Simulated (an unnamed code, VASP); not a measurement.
**SnH in VASP and in the unnamed code**

Contents of INCAR:

```
SYSTEM = SnH
PREC = Accurate
ENCUT = 520
EDIFF = 1E-6
ISMEAR = 0
SIGMA = 0.1
LREAL = .FALSE.
LASPH = .TRUE.
NELM = 100
ALGO = Normal
ISIF = 2
LWAVE = .FALSE.
LCHARG = .FALSE.
GGA = PE
NBANDS = 23
```

KPOINTS

```
Automatic mesh
0
G
  6 6 4
  0 0 0
```

Contents of POSCAR:

```
SnH
1.0
    3.7425878221      0.0000000000      0.0000000000
    0.0000000000      3.7425878221      0.0000000000
    0.0000000000      0.0000000000      4.7290851556
Sn H
2 2
Direct
    0.0000000000      0.5000000000      0.2351000000
    0.5000000000      0.0000000000      0.7649000000
    0.0000000000      0.0000000000      0.0000000000
    0.5000000000      0.5000000000      0.0000000000
```

Input for the unnamed code:

```yaml
crystal:
  lattice:
    - [3.7425878221, 0.0, 0.0]
    - [0.0, 3.7425878221, 0.0]
    - [0.0, 0.0, 4.7290851556]
  atoms:
    - { symbol: Sn, position: [0.0, 0.5, 0.2351] }
    - { symbol: Sn, position: [0.5, 0.0, 0.7649] }
    - { symbol: H, position: [0.0, 0.0, 0.0] }
    - { symbol: H, position: [0.5, 0.5, 0.0] }
basis:
  ecutwfc: 420
kpoints:
  mp_grid: { grid: [6, 6, 4] }
hamiltonian:
  xc: pbe
scf:
  occupations: { method: gaussian, width: 0.1 }
  lower_state_search: "off"
output:
  forces: true
  stress: true
  eigenvalues: true
```

Alike in both runs: task single point; functional PBE; k mesh 6 × 6 × 4; occupations gaussian, width 0.1 eV; no spin polarisation.

```csv
,VASP,unnamed code
version,VASP 6.6.1,unnamed code
potentials or method,"VASP PAW PBE potentials, release 64 (Sn_d, H)","scalar-relativistic, plane waves, PAW"
plane-wave cutoff (eV),520,420
valence electrons in the cell,30,30
```

|  | VASP | unnamed code | unnamed code less VASP |
| --- | --- | --- | --- |
| gap on the k mesh at the Fermi level (eV) | none | none | - |
| pressure (GPa) | 2.7 | 2.8 | +0.07 |
| traceless stress, the component that is largest in VASP (GPa) | -0.12 | -0.11 | +0.009 |
| rms of the force components (eV/Å) | 0.485 | 0.485 | -0.0005 |

Atom by atom the forces differ by 0.001 eV/Å (rms over components). A gap of «none» marks a metal or a gap that the smearing closes.

Cost of the runs:

|  | VASP | unnamed code |
| --- | --- | --- |
| wall time | not given | 1.1 s |
| run on | 1 core | 1 thread |
| processor | AMD EPYC 9R45 (Zen 5) | Intel Xeon 6975P-C (Granite Rapids) |
| launch command | `mpirun -np 1 vasp_std > vasp.out` | `dft run input.yaml --threads 1 --pin off --max-ram 2560MiB --backend cpu --events-out ev --progress --plain --runs-dir out` |

Each run was timed once on a host shared with other jobs, which can slow it. A run may also have computed things that aren't shown. The unnamed code was a development build. These times show the scale of the cost.
